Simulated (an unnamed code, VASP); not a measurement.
Si4N in VASP and in the unnamed code

Contents of INCAR:

```
PREC = Accurate ; ENCUT = 520
EDIFF = 1E-7 ; ISMEAR = 0
SIGMA = 0.05 ; LREAL = F
LASPH = T ; NELM = 150
ALGO = Normal ; ISIF = 2
LWAVE = F ; LCHARG = T
ISPIN = 2 ; MAGMOM = 0 0 0 0 3
LORBIT = 11 ; LDIPOL = T
IDIPOL = 3 ; DIPOL = 0.5 0.5 0.335
GGA = PE ; IVDW = 12
LELF = T ; LVHAR = T
LVACPOTAV = T ; NBANDS = 22
```

Contents of KPOINTS:

```
regular mesh
0
Gamma
  7 7 1
```

POSCAR

```
Si4N
1.0
    3.8333442755      0.0000000000      0.0000000000
    0.0000000000      3.8333442755      0.0000000000
    0.0000000000      0.0000000000     21.1034818114
Si N
4 1
Direct
    0.0000000000      0.5000000000      0.1895421825
    0.0000000000      0.0000000000      0.2537634269
    0.5000000000      0.0000000000      0.3207061922
    0.5000000000      0.5000000000      0.3839879070
    0.7500000000      1.0000000000      0.5261445439
```

Input for the unnamed code:

```yaml
crystal:
  lattice:
    - [3.8333442755, 0.0, 0.0]
    - [0.0, 3.8333442755, 0.0]
    - [0.0, 0.0, 21.1034818114]
  atoms:
    - { symbol: Si, position: [0.0, 0.5, 0.1895421825] }
    - { symbol: Si, position: [0.0, 0.0, 0.2537634269] }
    - { symbol: Si, position: [0.5, 0.0, 0.3207061922] }
    - { symbol: Si, position: [0.5, 0.5, 0.383987907] }
    - { symbol: "N", position: [0.75, 1.0, 0.5261445439], spin: 3.0 }
basis:
  ecutwfc: 420
kpoints:
  mp_grid: { grid: [7, 7, 1] }
hamiltonian:
  xc: pbe
  pseudopotentials: { kind: paw, paw: { folder: soft_1 } }
  dispersion: d3bj
scf:
  occupations: { method: gaussian, width: 0.05 }
output:
  forces: true
  eigenvalues: true
  populations: true
magnetization:
  spin_polarized: true
efield:
  axis: 3
  dipole_correction: true
  ramp_width: 0.04
```

Alike in both runs: task single point; functional PBE; dispersion D3(BJ); k mesh 7 × 7 × 1; occupations gaussian, width 0.05 eV; collinear spin.

|  | VASP | unnamed code |
| --- | --- | --- |
| version | VASP 6.6.1 | unnamed code |
| potentials or method | VASP PAW PBE potentials, release 64 (Si, N) | scalar-relativistic, plane waves, PAW |
| plane-wave cutoff (eV) | 520 | 420 |
| valence electrons in the cell | 21 | 21 |

|  | VASP | unnamed code | unnamed code less VASP |
| --- | --- | --- | --- |
| gap on the k mesh at the Fermi level (eV) | none | none | - |
| rms of the force components (eV/Å) | 0.061 | 0.061 | 0.0000 |
| net moment per atom (μB) | 0.55 | 0.55 | -0.001 |
| size of the moment on the site where the two differ most (μB) | 1.91 | 2.83 | +0.923 |
| work function, face that differs most (eV) | 5.36 | 5.36 | -0.001 |

Site moments also hang on the region over which each program counts them. Atom by atom the forces differ by 0.002 eV/Å (rms over components). A gap of «none» marks a metal or a gap that the smearing closes.

Time and hardware:

|  | VASP | unnamed code |
| --- | --- | --- |
| wall time | not given | 23 s |
| run on | 1 core | 1 thread |
| processor | Intel Xeon 8259CL | Arm Neoverse V2 |
| launch command | `mpirun -np 1 vasp_std > vasp.out` | `dft run input.yaml --threads 1 --pin off --max-ram 3072MiB --backend cpu --events-out ev --progress --plain --runs-dir out` |

Each time is that of a single run on a host shared with other jobs, which can slow it. A run may also have computed things that aren't shown. The unnamed code was a development build.
